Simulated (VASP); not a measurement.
# Zr3TiN4 (P4/mmm) in VASP: relaxation of cell and atoms with PBE

Aim: the relaxation of cell and atoms of Zr3TiN4 with PBE.

All numbers are computed with VASP 6.6.1; they aren't measurements. Logs are shortened: lines on timing, memory, paths and dates and some standing lists are left out, and cuts for length are marked.

## 1. The cell of the first run

The structure is tetragonal, space group P4/mmm (No. 123). Conventional cell: a = 3.204 Å, b = 3.204 Å, c = 9.033 Å, α = 90.00°, β = 90.00°, γ = 90.00°. Zr (site symmetry 4mm) has 6 N at 2.18 to 2.33 Å within 2.9 Å. Within 3.0 Å of Zr (site symmetry 4/mmm) lie 6 N at 2.27 to 2.32 Å. Ti (site symmetry 4/mmm) has 6 N at 2.19 to 2.27 Å within 2.9 Å. Within 2.9 Å of N (site symmetry 4/mmm) lie 2 Zr at 2.18 Å and 4 Ti at 2.27 Å. N (site symmetry 4mm) has 1 Ti at 2.19 Å and 5 Zr at 2.27 to 2.32 Å within 2.9 Å. Within 3.0 Å of N (site symmetry 4/mmm) lie 6 Zr at 2.27 to 2.33 Å.

## 2. Relaxation of cell and atoms, PBE

File INCAR:

```
SYSTEM = Zr3TiN4
PREC     = Accurate       ! precision mode
ENCUT    = 600            ! plane-wave cutoff, eV
EDIFF    = 1E-7           ! SCF threshold, eV
ISMEAR   = 0              ! smearing method
SIGMA    = 0.1            ! smearing width, eV
LREAL    = .False.        ! projectors in reciprocal space
LASPH    = .True.         ! aspherical terms in the spheres
NELM     = 100            ! most SCF steps
ALGO     = Normal         ! electronic algorithm
ISIF     = 3              ! what is computed and relaxed
LWAVE    = .False.        ! write WAVECAR
LCHARG   = .False.        ! write CHGCAR
GGA      = PE             ! functional
IBRION   = 2              ! ionic algorithm
NSW      = 100            ! ionic steps
EDIFFG   = -0.01          ! ionic threshold
```

File KPOINTS:

```
Automatic mesh
0
Gamma
  12 12 4
  0 0 0
```

File POSCAR:

```
Zr3TiN4
1.0
    3.2039331000      0.0000000000      0.0000000000
    0.0000000000      3.2039331000      0.0000000000
    0.0000000000      0.0000000000      9.0330583000
Zr Ti N
3 1 4
Direct
    0.0000000000      0.0000000000      0.7416330000
    0.0000000000      0.0000000000      0.2583670000
    0.5000000000      0.5000000000      0.0000000000
    0.5000000000      0.5000000000      0.5000000000
    0.0000000000      0.0000000000      0.5000000000
    0.5000000000      0.5000000000      0.2572520000
    0.0000000000      0.0000000000      0.0000000000
    0.5000000000      0.5000000000      0.7427480000
```

Potentials or basis: VASP PAW PBE potentials, release 64 (Zr_sv, Ti_sv, N).

Command:

```
> cat potpaw_PBE.64/Zr_sv/POTCAR potpaw_PBE.64/Ti_sv/POTCAR potpaw_PBE.64/N/POTCAR > POTCAR
> mpirun -np 1 vasp_std > vasp.out
```

OUTCAR:

```text
SYSTEM = Zr3TiN4
   PREC = Accurate
   ENCUT = 600
   EDIFF = 1E-7
   ISMEAR = 0
   LREAL = .False.
   LASPH = .True.
   NELM = 100
   ISIF = 3
   GGA = PE
   IBRION = 2
   NSW = 100
   EDIFFG = -0.01

 ion  position               nearest neighbor table
   1  0.000  0.000  0.742-   5 2.18   8 2.27   8 2.27   8 2.27   8 2.27   7 2.33   4 3.15   4 3.15
                             4 3.15   4 3.15   3 3.25   3 3.25   3 3.25   3 3.25
   2  0.000  0.000  0.258-   5 2.18   6 2.27   6 2.27   6 2.27   6 2.27   7 2.33   4 3.15   4 3.15
                             4 3.15   4 3.15   3 3.25   3 3.25   3 3.25   3 3.25
   3  0.500  0.500  0.000-   7 2.27   7 2.27   7 2.27   7 2.27   8 2.32   6 2.32   2 3.25   2 3.25
                             1 3.25   2 3.25   1 3.25   1 3.25   2 3.25   1 3.25
   4  0.500  0.500  0.500-   6 2.19   8 2.19   5 2.27   5 2.27   5 2.27   5 2.27   2 3.15   2 3.15
                             1 3.15   2 3.15   1 3.15   1 3.15   2 3.15   1 3.15
   5  0.000  0.000  0.500-   1 2.18   2 2.18   4 2.27   4 2.27   4 2.27   4 2.27
   6  0.500  0.500  0.257-   4 2.19   2 2.27   2 2.27   2 2.27   2 2.27   3 2.32
   7  0.000  0.000  0.000-   3 2.27   3 2.27   3 2.27   3 2.27   1 2.33   2 2.33
   8  0.500  0.500  0.743-   4 2.19   1 2.27   1 2.27   1 2.27   1 2.27   3 2.32

  LATTYP: Found a simple tetragonal cell.
 ALAT       =     3.2039331000
 C/A-ratio  =     2.8193654543

  Lattice vectors:

 A1 = (   3.2039331000,   0.0000000000,   0.0000000000)
 A2 = (   0.0000000000,   3.2039331000,   0.0000000000)
 A3 = (   0.0000000000,   0.0000000000,   9.0330583000)

Analysis of symmetry for initial positions (statically):
=====================================================================
 Subroutine PRICEL returns:
 Original cell was already a primitive cell.

 Routine SETGRP: Setting up the symmetry group for a
 simple tetragonal supercell.

 Subroutine GETGRP returns: Found 16 space group operations
 (whereof 16 operations were pure point group operations)
 out of a pool of 16 trial point group operations.

The static configuration has the point symmetry D_4h.

Analysis of symmetry for dynamics (positions and initial velocities):
=====================================================================
 Subroutine PRICEL returns:
 Original cell was already a primitive cell.

 Routine SETGRP: Setting up the symmetry group for a
 simple tetragonal supercell.

 Subroutine GETGRP returns: Found 16 space group operations
 (whereof 16 operations were pure point group operations)
[... 123 lines left out ...]
   TEBEG  =    0.0;   TEEND  =   0.0 temperature during run
   PSTRESS=    0.0 pullay stress
   NELECT =      68.0000    total number of electrons
   NUPDOWN=      -1.0000    fix difference up-down
   EMIN   =  10.00;   EMAX   =-10.00  energy-range for DOS
   EFERMI =   0.00;   METHOD = LEGACY
   ISMEAR =     0;   SIGMA  =   0.10  broadening in eV -4-tet -1-fermi 0-gaus
   EFERMI_NEDOS =   21; number of points for ismear=-14 and -15
   IALGO  =     38    algorithm
   IMIX   =      4    mixing-type and parameters
     AMIX     =   0.40;   BMIX     =  1.00
     AMIX_MAG =   1.60;   BMIX_MAG =  1.00
  volume/ion in A,a.u.               =      11.59        78.22
  Fermi-wavevector in a.u.,A,eV,Ry     =   1.476309  2.789819 29.653734  2.179488
  Thomas-Fermi vector in A             =   2.590851
   LORBIT       =      0    0 simple, 1 ext, 2 COOP (PROOUT), +10 PAW based schemes
   GGA     = PE    functional components
   LHFCALC =     F    Hartree Fock is set to
   AEXX    =    0.0000 exact exchange contribution
   IVDW    =     0    specifies the selected vdW correction
   LEPSILON=     F    determine dielectric tensor
   LRPA    =     F    only Hartree local field effects (RPA)
 conjugate gradient relaxation of ions
 non-spin polarized calculation
 Gauss-broadening in eV      SIGMA  =   0.10
  energy-cutoff  :      600.00
  volume of cell :       92.73
 maximum number of plane-waves:      3120
 NGX is ok and might be reduce to    28

--------------------------------------- Ionic step        1  -------------------------------------------

 number of electron      68.0000003 magnetization

 Free energy of the ion-electron system (eV)
  ---------------------------------------------------
  ext. energy  EPLUGINS =         0.00000000
  ---------------------------------------------------
  free energy    TOTEN  =       -80.42191862 eV

  energy without entropy =      -80.40504667  energy(sigma->0) =      -80.41348265

------------------------ aborting loop because EDIFF is reached ----------------------------------------

  FORCE on cell =-STRESS in cart. coord.  units (eV):
  Direction    XX          YY          ZZ          XY          YZ          ZX
  --------------------------------------------------------------------------------------
  -------------------------------------------------------------------------------------
  Total        0.0843528      0.0843528      0.1107192      0.0000000      0.0000000      0.0000000
  in kB        1.4574995      1.4574995      1.9130735      0.0000000      0.0000000      0.0000000
  external PRESSURE =       1.6093575 kB  Pullay stress =       0.0000000 kB
[... 71 lines left out ...]
--------------------------------------- Ionic step        3  -------------------------------------------

 number of electron      68.0000003 magnetization

 Free energy of the ion-electron system (eV)
  ---------------------------------------------------
  ext. energy  EPLUGINS =         0.00000000
  ---------------------------------------------------
  free energy    TOTEN  =       -80.42195039 eV

  energy without entropy =      -80.40507195  energy(sigma->0) =      -80.41351117

 E-fermi :  11.6353     XC(G=0): -12.5225

 val. band max:       11.6289166482   @ k =   0.2500   0.0833   0.5000
 cond. band min:      11.6447637747   @ k =   0.4167   0.3333   0.2500
 fundamental gap:      0.0158471265
 Fermi energy:        11.6353268340

 k-point     1 :       0.0000    0.0000    0.0000
  band No.  band energies     occupation
      1     -46.3199      2.00000
      2     -37.8860      2.00000
      3     -37.7649      2.00000
      4     -37.7313      2.00000
      5     -22.5627      2.00000
      6     -22.5358      2.00000
[... 1021 lines left out ...]
     39      13.4465      0.00000
     40      13.7649      0.00000

 [... further k-points ...]

------------------------ aborting loop because EDIFF is reached ----------------------------------------

  FORCE on cell =-STRESS in cart. coord.  units (eV):
  Direction    XX          YY          ZZ          XY          YZ          ZX
  --------------------------------------------------------------------------------------
  -------------------------------------------------------------------------------------
  Total       -0.0064949     -0.0064949      0.0054900      0.0000000     -0.0000000      0.0000000
  in kB       -0.1121486     -0.1121486      0.0947976      0.0000000     -0.0000000      0.0000000
  external PRESSURE =      -0.0431665 kB  Pullay stress =       0.0000000 kB
[... 23 lines left out ...]
  FREE ENERGIE OF THE ION-ELECTRON SYSTEM (eV)
  ---------------------------------------------------
  free  energy   TOTEN  =       -80.4219503913 eV

  energy  without entropy=      -80.4050719489  energy(sigma->0) =      -80.41351117

 reached required accuracy - stopping structural energy minimisation
```

OSZICAR:

```text
N       E                     dE             d eps       ncg     rms          rms(c)
DAV:   1     0.898244066739E+03    0.89824E+03   -0.38871E+04  6720   0.206E+03
DAV:   2     0.318746513511E+02   -0.86637E+03   -0.84227E+03  7248   0.587E+02
DAV:   3    -0.879958286763E+02   -0.11987E+03   -0.11799E+03 10080   0.189E+02
[... 40 lines left out ...]
DAV:   8    -0.804219495980E+02   -0.66678E-06   -0.62895E-07  8328   0.435E-03    0.216E-03
DAV:   9    -0.804219499258E+02   -0.32786E-06   -0.10147E-07  5072   0.176E-03    0.125E-03
DAV:  10    -0.804219502248E+02   -0.29896E-06   -0.39837E-08  4248   0.133E-03    0.462E-04
DAV:  11    -0.804219503691E+02   -0.14429E-06   -0.21800E-08  4088   0.945E-04    0.212E-04
DAV:  12    -0.804219503913E+02   -0.22224E-07   -0.11983E-08  3984   0.675E-04
   3 F= -.80421950E+02 E0= -.80413511E+02  d E =-.317710E-04
```

CONTCAR:

```text
Zr3TiN4
   1.00000000000000
     3.2045681365973371    0.0000000000000000    0.0000000000000000
     0.0000000000000000    3.2045681365973371    0.0000000000000000
     0.0000000000000000    0.0000000000000000    9.0354083297771393
  Zr              Ti              N
     3     1     4
Direct
     0.0000000000000000    0.0000000000000000    0.7416318283809432
     0.0000000000000000    0.0000000000000000    0.2583681716190568
     0.5000000000000000    0.5000000000000000    0.0000000000000000
     0.5000000000000000    0.5000000000000000    0.5000000000000000
     0.0000000000000000    0.0000000000000000    0.5000000000000000
     0.5000000000000000    0.5000000000000000    0.2572392998756973
     0.0000000000000000    0.0000000000000000    0.0000000000000000
     0.5000000000000000    0.5000000000000000    0.7427607001243027

  0.00000000E+00  0.00000000E+00  0.00000000E+00
  0.00000000E+00  0.00000000E+00  0.00000000E+00
  0.00000000E+00  0.00000000E+00  0.00000000E+00
  0.00000000E+00  0.00000000E+00  0.00000000E+00
  0.00000000E+00  0.00000000E+00  0.00000000E+00
  0.00000000E+00  0.00000000E+00  0.00000000E+00
  0.00000000E+00  0.00000000E+00  0.00000000E+00
  0.00000000E+00  0.00000000E+00  0.00000000E+00
```

It took 33 min on 1 thread of Intel Xeon 8259CL, shared host; peak memory 0.47 GiB.

What came out:

| Property | Result |
| --- | --- |
| Free energy | -80.4220 eV |
| Relaxed volume | 11.60 Å³/atom |
| Relaxed cell | a = 3.205 Å, b = 3.205 Å, c = 9.035 Å, α = 90.00°, β = 90.00°, γ = 90.00° |
| Space group after relaxing (to 0.1 Å) | P4/mmm (No. 123) |
| Energy gained by relaxing | 0.0 meV/atom |
| Ionic steps | 3 |
| Pressure after relaxing | 0.0 GPa |
| Largest force after relaxing | 0.005 eV/Å |
| Band gap on the k mesh | zero (bands 34 and 35 overlap by 3.08 eV) |

Forces in eV/Å, atoms in the order of the input:
```
Zr   0.000  0.000 -0.003
Zr   0.000  0.000  0.003
Zr   0.000  0.000  0.000
Ti   0.000  0.000  0.000
N    0.000  0.000  0.000
N    0.000  0.000 -0.005
N    0.000  0.000  0.000
N    0.000  0.000  0.005
```

Final structure:
```
CELL_PARAMETERS angstrom
3.20457 0.00000 0.00000
0.00000 3.20457 0.00000
0.00000 0.00000 9.03541
ATOMIC_POSITIONS crystal
Zr 0.00000 0.00000 0.74163
Zr 0.00000 0.00000 0.25837
Zr 0.50000 0.50000 0.00000
Ti 0.50000 0.50000 0.50000
N 0.00000 0.00000 0.50000
N 0.50000 0.50000 0.25724
N 0.00000 0.00000 0.00000
N 0.50000 0.50000 0.74276
```

Levels at points of the mesh, in eV from the Fermi level:
```
           k point  band 32  band 33  band 34  band 35  band 36  band 37
(0.00, 0.00, 0.00)    -2.51    -2.50    -2.22    -2.01    -0.45    -0.45
(0.50, 0.00, 0.00)    -4.33     0.81     1.07     1.26     1.97     2.05
(0.50, 0.50, 0.00)    -3.08    -3.08    -2.91     0.73     0.73     1.37
(0.00, 0.00, 0.50)    -2.97    -2.97    -2.87    -1.13    -0.87     0.30
(0.50, 0.00, 0.50)    -4.83     0.93     0.94     1.22     2.05     2.12
(0.50, 0.50, 0.50)    -4.09    -1.36    -1.36    -1.21    -1.21     1.72
```
